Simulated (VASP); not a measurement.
Input of a VASP 6.6.1 run:

Contents of INCAR:

```
ALGO     = Normal         # electronic algorithm
DIPOL    = 0.5 0.5 0.624
EDIFF    = 1E-6           # SCF threshold, eV
ENCUT    = 400            # plane-wave cutoff, eV
GGA      = PE             # functional
GGA_COMPAT= False        
IDIPOL   = 3            
ISIF     = 2              # what is computed and relaxed
ISMEAR   = 0              # smearing method
IVDW     = 12             # dispersion correction
LASPH    = True           # aspherical terms in the spheres
LCHARG   = False          # write CHGCAR
LDIPOL   = True         
LREAL    = False          # projectors in reciprocal space
LWAVE    = False          # write WAVECAR
NBANDS   = 18             # bands
NELM     = 120            # most SCF steps
NELMDL   = -8           
PREC     = Accurate       # precision mode
SIGMA    = 0.04           # smearing width, eV
```

KPOINTS

```
k-points
0
Gamma
  12 12 1
```

POSCAR

```
PtSe2
1.0
    3.6484461455      0.0000000000      0.0000000000
   -1.8242230728      3.1596470463      0.0000000000
    0.0000000000      0.0000000000     23.7200000000
Se Pt
2 1
Direct
    0.0000000000      0.0000000000      0.5669468871
    0.3333333333      0.6666666667      0.6812171692
    0.6666666667      0.3333333333      0.6239461287
```

Potentials or basis: VASP PAW PBE potentials, release 64 (Se, Pt).

Run with:

```console
$ cat potpaw_PBE.64/Se/POTCAR potpaw_PBE.64/Pt/POTCAR > POTCAR
$ mpirun -np 1 vasp_std > vasp.out
```

(1) Estimate the largest force.

(2) Predict the band gap on the k mesh.

Answers

(1) 0.062 eV/Å.

(2) 1.30 eV (least direct gap 1.62 eV).

Caveat: spin-orbit coupling is left out, which moves the levels of the heavy elements.

Cost: the PBE+D3(BJ) single point behind this (3 atoms in its input) took 1.9 min on one MPI rank of Intel Xeon (Emerald Rapids). The host was shared with other jobs.
